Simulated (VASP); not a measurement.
# TiO2 (P4_2/mnm) in VASP: single point with PBE

Aim: the single point of TiO2 with PBE.

Program: VASP 6.6.1. These are calculated values, not measurements. Logs are shortened: lines on timing, memory, paths and dates and some standing lists are left out, and cuts for length are marked.

## (1) The cell of the first run

Symmetry: P4_2/mnm, No. 136, tetragonal system. The conventional cell has a = 4.644 Å, b = 4.644 Å, c = 2.964 Å, α = 90.00°, β = 90.00°, γ = 90.00°. Ti (site symmetry mmm) has 6 O at 1.96 to 2.00 Å within 2.6 Å. Within 2.6 Å of O (site symmetry m2m) lie 3 Ti at 1.96 to 2.00 Å and 1 O at 2.56 Å.

## (2) Single point, PBE

Contents of INCAR:

```
SYSTEM = TiO2
PREC = Accurate
ENCUT = 600
EDIFF = 1E-6
ISMEAR = 0
SIGMA = 0.01
LREAL = .FALSE.
LASPH = .TRUE.
NELM = 120
ALGO = Normal
ISIF = 2
LWAVE = .FALSE.
LCHARG = .FALSE.
GGA = PE
NBANDS = 114
GGA_COMPAT = .FALSE.
```

Contents of KPOINTS:

```
Automatic mesh
0
G
  1 1 1
  0 0 0
```

Contents of POSCAR:

```
TiO2
1.0
    4.6435389770      4.6435389770      0.0000000000
   -4.6435389770      4.6435389770      0.0000000000
    0.0000000000      0.0000000000      5.9273749110
Ti O
8 16
Direct
    0.0000000000      0.5000000000      0.0000000000
    0.5000000000      0.0000000000      0.0000000000
    0.0000000000      0.0000000000      0.2500000000
    0.5000000000      0.5000000000      0.2500000000
    0.0000000000      0.5000000000      0.5000000000
    0.5000000000      0.0000000000      0.5000000000
    0.0000000000      0.0000000000      0.7500000000
    0.5000000000      0.5000000000      0.7500000000
    0.1948800546      0.5000000000      0.2500000000
    0.6948800546      0.0000000000      0.2500000000
    0.0000000000      0.1948800546      0.0000000000
    0.5000000000      0.6948800546      0.0000000000
    0.0000000000      0.8051199454      0.0000000000
    0.5000000000      0.3051199454      0.0000000000
    0.3051199454      0.0000000000      0.2500000000
    0.8051199454      0.5000000000      0.2500000000
    0.1948800546      0.5000000000      0.7500000000
    0.6948800546      0.0000000000      0.7500000000
    0.0000000000      0.1948800546      0.5000000000
    0.5000000000      0.6948800546      0.5000000000
    0.0000000000      0.8051199454      0.5000000000
    0.5000000000      0.3051199454      0.5000000000
    0.3051199454      0.0000000000      0.7500000000
    0.8051199454      0.5000000000      0.7500000000
```

Potentials or basis: VASP PAW PBE potentials, release 64 (Ti_sv, O).

On the command line:

```bash
$ cat potpaw_PBE.64/Ti_sv/POTCAR potpaw_PBE.64/O/POTCAR > POTCAR
$ mpirun -np 1 vasp_gam > vasp.out
```

OUTCAR:

```text
SYSTEM = TiO2
   PREC = Accurate
   ENCUT = 600
   EDIFF = 1E-6
   ISMEAR = 0
   LREAL = .FALSE.
   LASPH = .TRUE.
   NELM = 120
   ISIF = 2
   GGA = PE

 ion  position               nearest neighbor table
   1  0.000  0.500  0.000-   9 1.96  16 1.96  17 1.96  24 1.96  13 2.00  11 2.00
   2  0.500  0.000  0.000-  10 1.96  15 1.96  18 1.96  23 1.96  14 2.00  12 2.00
   3  0.000  0.000  0.250-  11 1.96  13 1.96  19 1.96  21 1.96  10 2.00  15 2.00
   4  0.500  0.500  0.250-  12 1.96  14 1.96  20 1.96  22 1.96   9 2.00  16 2.00
   5  0.000  0.500  0.500-   9 1.96  16 1.96  17 1.96  24 1.96  21 2.00  19 2.00
   6  0.500  0.000  0.500-  10 1.96  15 1.96  18 1.96  23 1.96  22 2.00  20 2.00
   7  0.000  0.000  0.750-  11 1.96  13 1.96  19 1.96  21 1.96  18 2.00  23 2.00
   8  0.500  0.500  0.750-  12 1.96  14 1.96  20 1.96  22 1.96  17 2.00  24 2.00
   9  0.195  0.500  0.250-   1 1.96   5 1.96   4 2.00
  10  0.695  0.000  0.250-   2 1.96   6 1.96   3 2.00
  11  0.000  0.195  0.000-   3 1.96   7 1.96   1 2.00
  12  0.500  0.695  0.000-   4 1.96   8 1.96   2 2.00
  13  0.000  0.805  0.000-   3 1.96   7 1.96   1 2.00
  14  0.500  0.305  0.000-   4 1.96   8 1.96   2 2.00
[... 8 lines left out ...]
  23  0.305  0.000  0.750-   2 1.96   6 1.96   7 2.00
  24  0.805  0.500  0.750-   1 1.96   5 1.96   8 2.00

  LATTYP: Found a simple tetragonal cell.
 ALAT       =     6.5669557987
 C/A-ratio  =     0.9026061836

  Lattice vectors:

 A1 = (   4.6435389770,   4.6435389770,   0.0000000000)
 A2 = (  -4.6435389770,   4.6435389770,   0.0000000000)
 A3 = (   0.0000000000,   0.0000000000,   5.9273749110)

Analysis of symmetry for initial positions (statically):
=====================================================================
 Subroutine PRICEL returns following result:

  LATTYP: Found a simple tetragonal cell.
 ALAT       =     4.6435389770
 C/A-ratio  =     0.6382389531

  Lattice vectors:

 A1 = (   4.6435389770,   0.0000000000,   0.0000000000)
 A2 = (   0.0000000000,   4.6435389770,   0.0000000000)
 A3 = (   0.0000000000,   0.0000000000,   2.9636874555)

   4 primitive cells build up your supercell.

 Routine SETGRP: Setting up the symmetry group for a
 simple tetragonal supercell.

 Subroutine GETGRP returns: Found 16 space group operations
 (whereof  8 operations were pure point group operations)
 out of a pool of 16 trial point group operations.

The static configuration has the point symmetry D_2h.
 The point group associated with its full space group is D_4h.

Analysis of symmetry for dynamics (positions and initial velocities):
=====================================================================
 Subroutine PRICEL returns following result:

  LATTYP: Found a simple tetragonal cell.
 ALAT       =     4.6435389770
 C/A-ratio  =     0.6382389531

  Lattice vectors:

 A1 = (   4.6435389770,   0.0000000000,   0.0000000000)
 A2 = (   0.0000000000,   4.6435389770,   0.0000000000)
 A3 = (   0.0000000000,   0.0000000000,   2.9636874555)

   4 primitive cells build up your supercell.

 Routine SETGRP: Setting up the symmetry group for a
 simple tetragonal supercell.

 Subroutine GETGRP returns: Found 16 space group operations
 (whereof  8 operations were pure point group operations)
 out of a pool of 16 trial point group operations.

The dynamic configuration has the point symmetry D_2h.
 The point group associated with its full space group is D_4h.

 Subroutine INISYM returns: Found 16 space group operations
 (whereof  8 operations are pure point group operations),
 and found     4 'primitive' translations

----------------------------------------------------------------------------------------

                                     Primitive cell

  volume of cell :      63.9044

  direct lattice vectors                    reciprocal lattice vectors
     4.643538977  0.000000000  0.000000000     0.215352989  0.000000000  0.000000000
     0.000000000  4.643538977  0.000000000     0.000000000  0.215352989  0.000000000
     0.000000000  0.000000000  2.963687456     0.000000000  0.000000000  0.337417496

  length of vectors
     4.643538977  4.643538977  2.963687456     0.215352989  0.215352989  0.337417496

  position of ions in fractional coordinates (direct lattice)
     0.500000000  0.500000000  0.000000000
     0.000000000  0.000000000  0.500000000
     0.694880055  0.694880055  0.500000000
     0.805119945  0.194880055  0.000000000
     0.194880055  0.805119945  0.000000000
     0.305119945  0.305119945  0.500000000

  ion indices of the primitive-cell ions
   primitive index   ion index
                 1           1
                 2           3
                 3           9
                 4          11
                 5          13
                 6          16

----------------------------------------------------------------------------------------

 KPOINTS: Automatic mesh

Automatic generation of k-mesh.
 Grid dimensions read from file:
 generate k-points for:    1    1    1

 Generating k-lattice:

  Cartesian coordinates                     Fractional coordinates (reciprocal lattice)
     0.107676495  0.107676495  0.000000000     1.000000000  0.000000000  0.000000000
    -0.107676495  0.107676495  0.000000000     0.000000000  1.000000000  0.000000000
     0.000000000  0.000000000  0.168708748     0.000000000  0.000000000  1.000000000

  Length of vectors
     0.152277559  0.152277559  0.168708748

  Shift w.r.t. Gamma in fractional coordinates (k-lattice)
     0.000000000  0.000000000  0.000000000

 Subroutine IBZKPT returns following result:
 ===========================================

 Found      1 irreducible k-points:

 Following reciprocal coordinates:
            Coordinates               Weight
  0.000000  0.000000  0.000000      1.000000
   k-points           NKPTS =      1   k-points in BZ     NKDIM =      1   number of bands    NBANDS=    114
   number of dos      NEDOS =    301   number of ions     NIONS =     24
   total plane-waves  NPLWV = 139968
   dimension x,y,z NGX =    54 NGY =   54 NGZ =   48
   dimension x,y,z NGXF=   108 NGYF=  108 NGZF=   96
   ions per type =               8  16
   NGX,Y,Z   is equivalent  to a cutoff of  13.67, 13.67, 13.46 a.u.
   NGXF,Y,Z  is equivalent  to a cutoff of  27.34, 27.34, 26.93 a.u.
 SYSTEM =  TiO2
   PREC   = accura    normal or accurate (medium, high low for compatibility)
   ISTART =      0    job   : 0-new  1-cont  2-samecut
   ICHARG =      2    charge: 1-file 2-atom 10-const
   ISPIN  =      1    spin polarized calculation?
   LNONCOLLINEAR =      F non collinear calculations
   LSORBIT =      F    spin-orbit coupling
   LASPH  =      T    aspherical Exc in radial PAW
   ENCUT  =  600.0 eV  44.10 Ry    6.64 a.u.  13.12 13.12 11.84*2*pi/ulx,y,z
   NELM   =    120;   NELMIN=  2; NELMDL= -5     # of ELM steps
   EDIFF  = 0.1E-05   stopping-criterion for ELM
   LREAL  =      F    real-space projection
   EDIFFG = 0.1E-04   stopping-criterion for IOM
   NSW    =      0    number of steps for IOM
   IBRION =     -1    ionic relax: 0-MD 1-quasi-New 2-CG
   NFREE  =      0    steps in history (QN), initial steepest desc. (CG)
   ISIF   =      2    stress and relaxation
   ISYM   =      2    0-nonsym 1-usesym 2-fastsym
   POTIM  = 0.5000    time-step for ionic-motion
   TEBEG  =    0.0;   TEEND  =   0.0 temperature during run
   PSTRESS=    0.0 pullay stress
   NELECT =     192.0000    total number of electrons
   NUPDOWN=      -1.0000    fix difference up-down
   EMIN   =  10.00;   EMAX   =-10.00  energy-range for DOS
   EFERMI =   0.00;   METHOD = LEGACY
   ISMEAR =     0;   SIGMA  =   0.01  broadening in eV -4-tet -1-fermi 0-gaus
   EFERMI_NEDOS =   21; number of points for ismear=-14 and -15
   IALGO  =     38    algorithm
   IMIX   =      4    mixing-type and parameters
     AMIX     =   0.40;   BMIX     =  1.00
     AMIX_MAG =   1.60;   BMIX_MAG =  1.00
  volume/ion in A,a.u.               =      10.65        71.87
  Fermi-wavevector in a.u.,A,eV,Ry     =   1.488144  2.812185 30.131101  2.214573
  Thomas-Fermi vector in A             =   2.601216
   LORBIT       =      0    0 simple, 1 ext, 2 COOP (PROOUT), +10 PAW based schemes
   GGA     = PE    functional components
   LHFCALC =     F    Hartree Fock is set to
   AEXX    =    0.0000 exact exchange contribution
   IVDW    =     0    specifies the selected vdW correction
   LEPSILON=     F    determine dielectric tensor
   LRPA    =     F    only Hartree local field effects (RPA)
 non-spin polarized calculation
 Gauss-broadening in eV      SIGMA  =   0.01
  energy-cutoff  :      600.00
  volume of cell :      255.62
 maximum number of plane-waves:      4244
 NGX is ok and might be reduce to    54

 number of electron     191.9999898 magnetization

 Free energy of the ion-electron system (eV)
  ---------------------------------------------------
  ext. energy  EPLUGINS =         0.00000000
  ---------------------------------------------------
  free energy    TOTEN  =      -209.98828010 eV

  energy without entropy =     -209.98828010  energy(sigma->0) =     -209.98828010

 E-fermi :   4.7927     XC(G=0): -11.2700

 val. band max:        4.7066892932   @ k =   0.0000   0.0000   0.0000
 cond. band min:       6.3203071639   @ k =   0.0000   0.0000   0.0000
 fundamental gap:      1.6136178707
 Fermi energy:         4.7927093335

 k-point     1 :       0.0000    0.0000    0.0000
  band No.  band energies     occupation
      1     -52.5612      2.00000
      2     -52.5538      2.00000
      3     -52.5538      2.00000
      4     -52.5467      2.00000
      5     -52.5155      2.00000
      6     -52.5155      2.00000
[... 100 lines left out ...]
    107       7.0096      0.00000
    108       7.3620      0.00000
 [bands above 108 left out]

------------------------ aborting loop because EDIFF is reached ----------------------------------------

  FORCE on cell =-STRESS in cart. coord.  units (eV):
  Direction    XX          YY          ZZ          XY          YZ          ZX
  --------------------------------------------------------------------------------------
  -------------------------------------------------------------------------------------
  Total        9.7298739      9.7298739      0.4777628     -0.0000000      0.0000000      0.0000000
  in kB       60.9855875     60.9855875      2.9945553     -0.0000000      0.0000000      0.0000000
  external PRESSURE =      41.6552435 kB  Pullay stress =       0.0000000 kB

 VOLUME and BASIS-vectors are now :
 -----------------------------------------------------------------------------
  energy-cutoff  :      600.00
  volume of cell :      255.62
      direct lattice vectors                 reciprocal lattice vectors
     4.643538977  4.643538977  0.000000000     0.107676495  0.107676495  0.000000000
    -4.643538977  4.643538977  0.000000000    -0.107676495  0.107676495  0.000000000
     0.000000000  0.000000000  5.927374911     0.000000000  0.000000000  0.168708748

 POSITION                                       TOTAL-FORCE (eV/Angst)
 -----------------------------------------------------------------------------------
     -2.32177      2.32177      0.00000         0.000000      0.000000      0.000000
      2.32177      2.32177      0.00000         0.000000      0.000000      0.000000
      0.00000      0.00000      1.48184         0.000000      0.000000      0.000000
      0.00000      4.64354      1.48184         0.000000      0.000000      0.000000
     -2.32177      2.32177      2.96369         0.000000      0.000000      0.000000
      2.32177      2.32177      2.96369         0.000000      0.000000      0.000000
[... 16 lines left out ...]
      1.41684      1.41684      4.44553        -0.242601     -0.242601     -0.000000
      1.41684      6.06038      4.44553        -0.242601     -0.242601      0.000000
 -----------------------------------------------------------------------------------
    total drift:                                0.000000      0.000000      0.000000

  FREE ENERGIE OF THE ION-ELECTRON SYSTEM (eV)
  ---------------------------------------------------
  free  energy   TOTEN  =      -209.9882800958 eV

  energy  without entropy=     -209.9882800958  energy(sigma->0) =     -209.98828010
```

Wall time 78 s (1 thread of Intel Xeon 8481C, shared host); peak memory 0.35 GiB.

Results:

| Property | Result |
| --- | --- |
| Free energy | -209.9883 eV |
| Pressure | 4.2 GPa |
| Largest force | 0.343 eV/Å |

Forces in eV/Å, atoms in the order of the input:
```
Ti   0.000  0.000  0.000
Ti   0.000  0.000  0.000
Ti   0.000  0.000  0.000
Ti   0.000  0.000  0.000
Ti   0.000  0.000  0.000
Ti   0.000  0.000  0.000
Ti   0.000  0.000  0.000
Ti   0.000  0.000  0.000
O    0.243  0.243  0.000
O    0.243  0.243  0.000
O   -0.243  0.243  0.000
O   -0.243  0.243  0.000
O    0.243 -0.243  0.000
O    0.243 -0.243  0.000
O   -0.243 -0.243  0.000
O   -0.243 -0.243  0.000
O    0.243  0.243  0.000
O    0.243  0.243  0.000
O   -0.243  0.243  0.000
O   -0.243  0.243  0.000
O    0.243 -0.243  0.000
O    0.243 -0.243  0.000
O   -0.243 -0.243  0.000
O   -0.243 -0.243  0.000
```

Caveat: the k points lie up to 1.06 Å⁻¹ apart, too coarse for converged energies, forces and pressures.
